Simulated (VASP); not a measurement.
# TaS2 in VASP: single point with PBE+D3(BJ)

Aim: the single point of TaS2 with PBE+D3(BJ).

Everything below comes from runs of VASP 6.6.1. Logs are shortened: lines on timing, memory, paths and dates and some standing lists are left out, and cuts for length are marked.

## Step 1: The cell of the first run

The cell holds a slab with vacuum, 3 atoms: a = 3.301 Å, b = 3.301 Å, c = 25.920 Å, α = 90.00°, β = 90.00°, γ = 120.00°.

## Step 2: Single point, PBE+D3(BJ)

Input file INCAR:

```
PREC = Accurate
ENCUT = 400
EDIFF = 1E-6
ISMEAR = 0
SIGMA = 0.04
LREAL = False
LASPH = True
NELM = 120
ALGO = Normal
ISIF = 2
LWAVE = False
LCHARG = False
LDIPOL = True
IDIPOL = 3
DIPOL = 0.5 0.5 0.361
GGA = PE
IVDW = 12
NBANDS = 18
GGA_COMPAT = False
NELMDL = -8
```

Input file KPOINTS:

```
Automatic mesh
0
Gamma
  12 12 1
```

Input file POSCAR:

```
TaS2
1.0
    3.3012505555      0.0000000000      0.0000000000
   -1.6506252777      2.8589668453      0.0000000000
    0.0000000000      0.0000000000     25.9200000000
S Ta
2 1
Direct
    0.6666666667      0.3333333333      0.3003081661
    0.6666666667      0.3333333333      0.4213674925
    0.3333333333      0.6666666667      0.3609463691
```

Potentials or basis: VASP PAW PBE potentials, release 64 (S, Ta_pv).

Run with:

```console
$ cat potpaw_PBE.64/S/POTCAR potpaw_PBE.64/Ta_pv/POTCAR > POTCAR
$ mpirun -np 1 vasp_std > vasp.out
```

OUTCAR:

```text
PREC = Accurate
   ENCUT = 400
   EDIFF = 1E-6
   ISMEAR = 0
   LREAL = False
   LASPH = True
   NELM = 120
   ISIF = 2
   GGA = PE
   IVDW = 12
   NELMDL = -8
 IVDW          = 12

 ion  position               nearest neighbor table
   1  0.667  0.333  0.300-   3 2.47   3 2.47   3 2.47
   2  0.667  0.333  0.421-   3 2.47   3 2.47   3 2.47
   3  0.333  0.667  0.361-   2 2.47   2 2.47   2 2.47   1 2.47   1 2.47   1 2.47

  LATTYP: Found a hexagonal cell.
 ALAT       =     3.3012505555
 C/A-ratio  =     7.8515700533

  Lattice vectors:

 A1 = (   3.3012505555,   0.0000000000,   0.0000000000)
 A2 = (  -1.6506252777,   2.8589668453,   0.0000000000)
 A3 = (   0.0000000000,   0.0000000000,  25.9200000000)

Analysis of symmetry for initial positions (statically):
=====================================================================
 Subroutine PRICEL returns:
 Original cell was already a primitive cell.

 Routine SETGRP: Setting up the symmetry group for a
 hexagonal supercell.

 Subroutine GETGRP returns: Found  6 space group operations
 (whereof  6 operations were pure point group operations)
 out of a pool of 24 trial point group operations.

The static configuration has the point symmetry C_3v.

Analysis of symmetry for dynamics (positions and initial velocities):
=====================================================================
 Subroutine PRICEL returns:
 Original cell was already a primitive cell.

 Routine SETGRP: Setting up the symmetry group for a
 hexagonal supercell.

 Subroutine GETGRP returns: Found  6 space group operations
 (whereof  6 operations were pure point group operations)
 out of a pool of 24 trial point group operations.

The dynamic configuration has the point symmetry C_3v.

 Subroutine INISYM returns: Found  6 space group operations
 (whereof  6 operations are pure point group operations),
 and found     1 'primitive' translations

----------------------------------------------------------------------------------------

                                     Primitive cell

  volume of cell :     244.6373

  direct lattice vectors                    reciprocal lattice vectors
     3.301250555  0.000000000  0.000000000     0.302915511  0.174888352  0.000000000
    -1.650625278  2.858966845  0.000000000     0.000000000  0.349776704  0.000000000
     0.000000000  0.000000000 25.920000000     0.000000000  0.000000000  0.038580247

  length of vectors
     3.301250555  3.301250555 25.920000000     0.349776704  0.349776704  0.038580247

[... 75 lines left out ...]
   NELM   =    120;   NELMIN=  2; NELMDL= -8     # of ELM steps
   EDIFF  = 0.1E-05   stopping-criterion for ELM
   LREAL  =      F    real-space projection
[... 7 lines left out ...]
   TEBEG  =    0.0;   TEEND  =   0.0 temperature during run
   PSTRESS=    0.0 pullay stress
   NELECT =      23.0000    total number of electrons
   NUPDOWN=      -1.0000    fix difference up-down
   EMIN   =  10.00;   EMAX   =-10.00  energy-range for DOS
   EFERMI =   0.00;   METHOD = LEGACY
   ISMEAR =     0;   SIGMA  =   0.04  broadening in eV -4-tet -1-fermi 0-gaus
   EFERMI_NEDOS =   21; number of points for ismear=-14 and -15
   IALGO  =     38    algorithm
   IMIX   =      4    mixing-type and parameters
     AMIX     =   0.40;   BMIX     =  1.00
     AMIX_MAG =   1.60;   BMIX_MAG =  1.00
  volume/ion in A,a.u.               =      81.55       550.30
  Fermi-wavevector in a.u.,A,eV,Ry     =   0.744406  1.406724  7.539538  0.554140
  Thomas-Fermi vector in A             =   1.839750
   LORBIT       =      0    0 simple, 1 ext, 2 COOP (PROOUT), +10 PAW based schemes
   GGA     = PE    functional components
   LHFCALC =     F    Hartree Fock is set to
   AEXX    =    0.0000 exact exchange contribution
   IVDW    =    12    specifies the selected vdW correction
   LEPSILON=     F    determine dielectric tensor
   LRPA    =     F    only Hartree local field effects (RPA)
 non-spin polarized calculation
 Gauss-broadening in eV      SIGMA  =   0.04
  energy-cutoff  :      400.00
  volume of cell :      244.64
 maximum number of plane-waves:      4503
 NGX is ok and might be reduce to    24
   NGX = 11   NGY = 11   NGZ = 85

 number of electron      22.9999994 magnetization

 dipolmoment           0.000000      0.000000     -0.000680 electrons x Angstroem

 Free energy of the ion-electron system (eV)
  ---------------------------------------------------
  ext. energy  EPLUGINS =         0.00000000
  ---------------------------------------------------
  free energy    TOTEN  =       -23.20290695 eV

  energy without entropy =      -23.20163054  energy(sigma->0) =      -23.20226874

 E-fermi :  -3.3844     XC(G=0):  -2.8730

 val. band max:       -3.3844755335   @ k =   0.2500  -0.0000   0.0000
 cond. band min:      -3.3226992064   @ k =   0.3333   0.1667   0.0000
 fundamental gap:      0.0617763271
 Fermi energy:        -3.3844067408

 k-point     1 :       0.0000    0.0000    0.0000
  band No.  band energies     occupation
      1     -37.8652      2.00000
      2     -37.7381      2.00000
      3     -37.7381      2.00000
      4     -17.4652      2.00000
      5     -15.8990      2.00000
      6      -9.0403      2.00000
[... 376 lines left out ...]
      5     -15.2445      2.00000
      6      -8.3946      2.00000
[... 10 lines left out ...]
     17       3.6984      0.00000
     18       3.9572      0.00000

------------------------ aborting loop because EDIFF is reached ----------------------------------------

 vacuum level on the upper side and lower side of the slab       (xc-potential included)        -0.013         0.000

 Edisp (eV)   -0.87112

 E8    (eV) :    -0.3973

  FORCE on cell =-STRESS in cart. coord.  units (eV):
  Direction    XX          YY          ZZ          XY          YZ          ZX
  --------------------------------------------------------------------------------------
  -------------------------------------------------------------------------------------
  Total       0.30415     0.30415     0.11347     0.00000     0.00000    -0.00000
  in kB       1.99194     1.99194     0.74316     0.00000     0.00000    -0.00000
  external pressure =        1.58 kB  Pullay stress =        0.00 kB

 VOLUME and BASIS-vectors are now :
 -----------------------------------------------------------------------------
  energy-cutoff  :      400.00
  volume of cell :      244.64
      direct lattice vectors                 reciprocal lattice vectors
     3.301250555  0.000000000  0.000000000     0.302915511  0.174888352  0.000000000
    -1.650625278  2.858966845  0.000000000     0.000000000  0.349776704  0.000000000
     0.000000000  0.000000000 25.920000000     0.000000000  0.000000000  0.038580247

 POSITION                                       TOTAL-FORCE (eV/Angst)
 -----------------------------------------------------------------------------------
      1.65063      0.95299      7.78399         0.000000      0.000000     -0.010786
      1.65063      0.95299     10.92185        -0.000000      0.000000      0.078179
     -0.00000      1.90598      9.35573         0.000000     -0.000000     -0.067393
 -----------------------------------------------------------------------------------
    total drift:                               -0.000000      0.000000     -0.000044

  FREE ENERGIE OF THE ION-ELECTRON SYSTEM (eV)
  ---------------------------------------------------
  free  energy   TOTEN  =       -24.0740249203 eV

  energy  without entropy=      -24.0727485126  energy(sigma->0) =      -24.07338672

 vacuum level on the upper side and lower side of the slab         2.489         2.502
```

Run time: 2.4 min. Hardware: 1 thread of Intel Xeon 8481C, shared host; peak memory 0.33 GiB.

What came out:

| Quantity | Value |
| --- | --- |
| Free energy | -24.0740 eV |
| Largest force | 0.078 eV/Å |
| Band gap on the k mesh | zero (an odd number of electrons rules out a gap without spin polarisation) |
| Dispersion energy per atom | -0.290 eV |

Forces in eV/Å, atoms in the order of the input:
```
S    0.000  0.000 -0.011
S    0.000  0.000  0.078
Ta   0.000  0.000 -0.067
```

Levels at points of the mesh, in eV from the Fermi level:
```csv
k point,band 9,band 10,band 11,band 12,band 13,band 14
"(0.00, 0.00, 0.00)",-1.61,-1.22,-1.22,0.97,3.35,3.35
"(0.50, 0.00, 0.00)",-2.88,-1.61,-1.17,-0.28,3.77,4.14
```

Caveat: spin-orbit coupling is left out, which moves the levels of the heavy elements; an odd number of electrons without spin polarisation forces a metal; a magnetic or distorted state may lie lower.

The gap in the log of VASP goes by the Fermi energy; the results here count the filled bands.